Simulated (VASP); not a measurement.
# ZrSi3 in VASP: further runs, part 2 of 2

VASP 6.6.1.

## Step 4: Single point, PBEsol (atom 4 (Si) moved 0.05 Å along z)

The input, INCAR:

```
PREC = Accurate ; ENCUT = 520
EDIFF = 1E-7 ; ISMEAR = 0
SIGMA = 0.05 ; LREAL = False
LASPH = True ; NELM = 100
ALGO = Normal ; ISIF = 2
LWAVE = False ; LCHARG = True
GGA = PS ; LELF = True
LVHAR = True ; NBANDS = 20
```

The input, KPOINTS:

```
regular mesh
0
Gamma
  8 8 8
```

The input, POSCAR:

```
ZrSi3
1.0
    3.9507739786      0.0000000000      0.0000000000
    0.0000000000      3.9507739786      0.0000000000
    0.0000000000      0.0000000000      3.9507739786
Zr Si
1 3
Direct
    0.0000000000      0.0000000000      0.0000000000
    0.0000000000      0.5000000000      0.5000000000
    0.5000000000      0.5000000000      0.0000000000
    0.5000000000      0.0000000000      0.5126557480
```

Potentials or basis: VASP PAW PBE potentials, release 64 (Zr_sv, Si).

Command:

```console
$ cat potpaw_PBE.64/Zr_sv/POTCAR potpaw_PBE.64/Si/POTCAR > POTCAR
$ mpirun -np 1 vasp_std > vasp.out
```

OUTCAR:

```text
PREC = Accurate
   ENCUT = 520
   EDIFF = 1E-7
   ISMEAR = 0
   LREAL = False
   LASPH = True
   NELM = 100
   ISIF = 2
   GGA = PS

 ion  position               nearest neighbor table
   1  0.000  0.000  0.000-   4 2.76   4 2.76   2 2.79   2 2.79   2 2.79   3 2.79   2 2.79   3 2.79
                             3 2.79   3 2.79   4 2.83   4 2.83
   2  0.000  0.500  0.500-   1 2.79   3 2.79   1 2.79   3 2.79   1 2.79   1 2.79   3 2.79   3 2.79
                             4 2.79   4 2.79   4 2.79   4 2.79
   3  0.500  0.500  0.000-   4 2.76   4 2.76   1 2.79   2 2.79   1 2.79   2 2.79   1 2.79   2 2.79
                             2 2.79   1 2.79   4 2.83   4 2.83
   4  0.500  0.000  0.513-   1 2.76   3 2.76   3 2.76   1 2.76   2 2.79   2 2.79   2 2.79   2 2.79
                             1 2.83   3 2.83   1 2.83   3 2.83

  LATTYP: Found a simple cubic cell.
 ALAT       =     3.9507739786

  Lattice vectors:

 A1 = (   3.9507739786,   0.0000000000,   0.0000000000)
 A2 = (   0.0000000000,   3.9507739786,   0.0000000000)
 A3 = (   0.0000000000,   0.0000000000,   3.9507739786)

Analysis of symmetry for initial positions (statically):
=====================================================================
 Subroutine PRICEL returns:
 Original cell was already a primitive cell.

 Routine SETGRP: Setting up the symmetry group for a
 simple cubic supercell.

 Subroutine GETGRP returns: Found  4 space group operations
 (whereof  4 operations were pure point group operations)
 out of a pool of 48 trial point group operations.

The static configuration has the point symmetry C_2v.

Analysis of symmetry for dynamics (positions and initial velocities):
=====================================================================
 Subroutine PRICEL returns:
 Original cell was already a primitive cell.

 Routine SETGRP: Setting up the symmetry group for a
 simple cubic supercell.

 Subroutine GETGRP returns: Found  4 space group operations
[... 120 lines left out ...]
   EMIN   =  10.00;   EMAX   =-10.00  energy-range for DOS
   EFERMI =   0.00;   METHOD = LEGACY
   ISMEAR =     0;   SIGMA  =   0.05  broadening in eV -4-tet -1-fermi 0-gaus
   EFERMI_NEDOS =   21; number of points for ismear=-14 and -15
   IALGO  =     38    algorithm
   IMIX   =      4    mixing-type and parameters
     AMIX     =   0.40;   BMIX     =  1.00
     AMIX_MAG =   1.60;   BMIX_MAG =  1.00
  volume/ion in A,a.u.               =      15.42       104.04
  Fermi-wavevector in a.u.,A,eV,Ry     =   1.195262  2.258717 19.437976  1.428651
  Thomas-Fermi vector in A             =   2.331232
   LORBIT       =      0    0 simple, 1 ext, 2 COOP (PROOUT), +10 PAW based schemes
   GGA     = PS    functional components
   LHFCALC =     F    Hartree Fock is set to
   AEXX    =    0.0000 exact exchange contribution
   IVDW    =     0    specifies the selected vdW correction
   LEPSILON=     F    determine dielectric tensor
   LRPA    =     F    only Hartree local field effects (RPA)
 non-spin polarized calculation
 Gauss-broadening in eV      SIGMA  =   0.05
  energy-cutoff  :      520.00
  volume of cell :       61.67
 maximum number of plane-waves:      1682
 NGX is ok and might be reduce to    30
   NGX = 15   NGY = 15   NGZ = 15

 number of electron      23.9999999 magnetization

 Free energy of the ion-electron system (eV)
  ---------------------------------------------------
  ext. energy  EPLUGINS =         0.00000000
  ---------------------------------------------------
  free energy    TOTEN  =       -27.31035970 eV

  energy without entropy =      -27.30812228  energy(sigma->0) =      -27.30924099

 E-fermi :  10.9573     XC(G=0): -11.5749

 val. band max:       10.9515297517   @ k =   0.0000   0.5000   0.1250
 cond. band min:      10.9716138942   @ k =   0.2500   0.2500   0.2500
 fundamental gap:      0.0200841425
 Fermi energy:        10.9572914959

 k-point     1 :       0.0000    0.0000    0.0000
  band No.  band energies     occupation
      1     -38.1817      2.00000
      2     -16.3373      2.00000
      3     -16.3371      2.00000
      4     -16.3369      2.00000
      5      -2.2406      2.00000
      6       4.9392      2.00000
[... 541 lines left out ...]
     19      16.2965      0.00000
     20      16.7429      0.00000

 [... further k-points ...]
[... 5 lines left out ...]
  --------------------------------------------------------------------------------------
  -------------------------------------------------------------------------------------
  Total        0.1141221      0.0735999      0.0848308      0.0000000      0.0000000      0.0000000
  in kB        2.9650628      1.9122346      2.2040294      0.0000000      0.0000000      0.0000000
  external PRESSURE =       2.3604423 kB  Pullay stress =       0.0000000 kB

 VOLUME and BASIS-vectors are now :
 -----------------------------------------------------------------------------
  energy-cutoff  :      520.00
  volume of cell :       61.67
      direct lattice vectors                 reciprocal lattice vectors
     3.950773979  0.000000000  0.000000000     0.253114961  0.000000000  0.000000000
     0.000000000  3.950773979  0.000000000     0.000000000  0.253114961  0.000000000
     0.000000000  0.000000000  3.950773979     0.000000000  0.000000000  0.253114961

 POSITION                                       TOTAL-FORCE (eV/Angst)
 -----------------------------------------------------------------------------------
      0.00000      0.00000      0.00000         0.000000      0.000000      0.249369
      0.00000      1.97539      1.97539         0.000000      0.000000      0.021868
      1.97539      1.97539      0.00000         0.000000      0.000000      0.051278
      1.97539      0.00000      2.02539         0.000000      0.000000     -0.322515
 -----------------------------------------------------------------------------------
    total drift:                                0.000000     -0.000000     -0.000033

  FREE ENERGIE OF THE ION-ELECTRON SYSTEM (eV)
  ---------------------------------------------------
  free  energy   TOTEN  =       -27.3103597009 eV

  energy  without entropy=      -27.3081222839  energy(sigma->0) =      -27.30924099
```

stdout:

```text
POSCAR found type information on POSCAR ZrSi
 POSCAR found :  2 types and       4 ions
 scaLAPACK will be used
 -----------------------------------------------------------------------------
|                                                                             |
|                                                                             |
|     You enforced a specific xc type in the INCAR file but a different       |
|     I HOPE YOU KNOW WHAT YOU ARE DOING!                                     |
|                                                                             |
 -----------------------------------------------------------------------------

 LDA part: xc-table for (Slater+PW92), standard interpolation
 POSCAR, INCAR and KPOINTS ok, starting setup
 FFT: planning ... GRIDC
 FFT: planning ... GRID_SOFT
 FFT: planning ... GRID
 WAVECAR not read
 entering main loop
```

Run time: 69 s. Hardware: 1 thread of Intel Xeon Platinum 8488C (Sapphire Rapids), shared host; peak memory 0.26 GiB.

What came out:

```
Free energy            : -27.3104 eV
Pressure               : 0.2 GPa
Largest force          : 0.323 eV/Å
Band gap on the k mesh : zero (band 12 reaches 12.42 eV, above the bottom of band 13 at 9.99 eV)
```

Forces on the atoms (eV/Å):
```
Zr   0.000  0.000  0.249
Si   0.000  0.000  0.022
Si   0.000  0.000  0.051
Si   0.000  0.000 -0.323
```

Caveat: the cell differs from its parent crystal (atom 4 (Si) moved 0.05 Å along z); the PAW data sets were made with another functional, which shifts forces and pressure a little.
